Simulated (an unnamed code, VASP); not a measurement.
Two plane-wave programs on Ga

The input INCAR:

```
ALGO     = Fast           # electronic algorithm
EDIFF    = 1E-6           # SCF threshold, eV
ENCUT    = 520            # plane-wave cutoff, eV
GGA      = PS             # functional
ISIF     = 2              # what is computed and relaxed
ISMEAR   = 0              # smearing method
LASPH    = True           # aspherical terms in the spheres
LCHARG   = False          # write CHGCAR
LREAL    = False          # projectors in reciprocal space
LWAVE    = False          # write WAVECAR
NBANDS   = 12             # bands
NELM     = 100            # most SCF steps
PREC     = Accurate       # precision mode
SIGMA    = 0.15           # smearing width, eV
```

KPOINTS

```
k-points
0
Gamma
  26 26 26
```

POSCAR

```
Ga
1.0
   -1.3212145845      1.3212145845      2.5170831701
    1.3212145845     -1.3212145845      2.5170831701
    1.3212145845      1.3212145845     -2.5170831701
Ga
1
Direct
    0.0000000000      0.0000000000      0.0000000000
```

Input for the unnamed code:

```yaml
crystal:
  lattice:
    - [-1.3212145845, 1.3212145845, 2.5170831701]
    - [1.3212145845, -1.3212145845, 2.5170831701]
    - [1.3212145845, 1.3212145845, -2.5170831701]
  atoms:
    - { symbol: Ga, position: [0.0, 0.0, 0.0] }
basis:
  ecutwfc: 420
kpoints:
  mp_grid: { grid: [26, 26, 26] }
hamiltonian:
  xc: pbesol
scf:
  occupations: { method: gaussian, width: 0.15 }
output:
  forces: true
  stress: true
  eigenvalues: true
```

Alike in both runs: task single point; functional PBEsol; k mesh 26 × 26 × 26; occupations gaussian, width 0.15 eV; no spin polarisation.

```csv
,VASP,unnamed code
version,VASP 6.6.1,unnamed code
potentials or method,"VASP PAW PBE potentials, release 64 (Ga_d)","scalar-relativistic, plane waves, PAW"
plane-wave cutoff (eV),520,420
valence electrons in the cell,13,13
```

|  | VASP | unnamed code | unnamed code less VASP |
| --- | --- | --- | --- |
| gap on the k mesh at the Fermi level (eV) | none | none | - |
| pressure (GPa) | 1.7 | 1.7 | -0.04 |
| traceless stress, the component that is largest in VASP (GPa) | -4.05 | -4.05 | +0.002 |

VASP's potentials were made for PBE, not for PBEsol. A gap of «none» marks a metal or a gap that the smearing closes. With one functional, cell and mesh, what is left measures potentials, basis and numerics.

Run times:

|  | unnamed code | VASP |
| --- | --- | --- |
| wall time | 13 s | not given |
| run on | 1 thread | 1 core |
| processor | Arm Neoverse V2 | Intel Xeon 6975P-C (Granite Rapids) |
| launch command | `dft run input.yaml --threads 1 --pin off --max-ram 2560MiB --backend cpu --events-out ev --progress --plain --runs-dir out` | `mpirun -np 1 vasp_std > vasp.out` |

Each time is that of a single run on a shared host, so it is rough. A time includes anything else that the run computed. The unnamed code was a development build.
